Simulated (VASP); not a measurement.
Wanted: the native input for a VASP 6.6.1 run.

```yaml
Task: single point
Functional: PBE
Potentials_or_basis: VASP PAW PBE potentials, release 64 (Mn_pv, Hg)
Cutoff: 520 eV
k_mesh: 11 × 11 × 11
Occupations: fermi-dirac, width 0.05 eV
Spin: collinear spin, ferromagnetic start
Starting_moments: "[4.0, 0.0] μB"
Dipole_correction: no
Further_INCAR_settings: ALGO = Normal; EDIFF = 1e-06; NBANDS = 24
```

The structure of MnHg lies in POSCAR:

```
MnHg
1.0
    3.2659322210      0.0000000000      0.0000000000
    0.0000000000      3.2659322210      0.0000000000
    0.0000000000      0.0000000000      3.2907644307
Mn Hg
1 1
Direct
    0.5000000000      0.5000000000      0.5000000000
    0.0000000000      0.0000000000      0.0000000000
```

One way to write it, as run:

INCAR

```
SYSTEM = MnHg
PREC     = Accurate       ! precision mode
ENCUT    = 520            ! plane-wave cutoff, eV
EDIFF    = 1E-6           ! SCF threshold, eV
ISMEAR   = -1             ! smearing method
SIGMA    = 0.05           ! smearing width, eV
LREAL    = .False.        ! projectors in reciprocal space
LASPH    = .True.         ! aspherical terms in the spheres
NELM     = 150            ! most SCF steps
ALGO     = Normal         ! electronic algorithm
ISIF     = 2              ! what is computed and relaxed
LWAVE    = .False.        ! write WAVECAR
LCHARG   = .False.        ! write CHGCAR
ISPIN    = 2              ! spin polarisation
MAGMOM   = 4 0            ! initial moments
LORBIT   = 11             ! projections on sites
LMAXMIX  = 4              ! l up to which the mixer works
GGA      = PE             ! functional
NBANDS   = 24             ! bands
```

KPOINTS

```
Automatic mesh
0
Gamma
  11 11 11
  0 0 0
```

Potentials or basis: VASP PAW PBE potentials, release 64 (Mn_pv, Hg).

The run is started by

```bash
$ cat potpaw_PBE.64/Mn_pv/POTCAR potpaw_PBE.64/Hg/POTCAR > POTCAR
$ mpirun -np 1 vasp_std > vasp.out
```

It gave:

```json
{
  "Pressure": "4.0 GPa",
  "Net moment": "3.81 μB per cell",
  "Site moments": "Mn +3.74; Hg -0.06 μB",
  "Valence electrons inside the program's atomic spheres": "Mn 11.44; Hg 10.62"
}
```

Caveat: the cell stands under pressure.

Wall time 76 s on 1 thread of AMD EPYC 9R45 96-Core Processor (Zen 5), with other jobs on the host, peak memory 0.24 GiB.
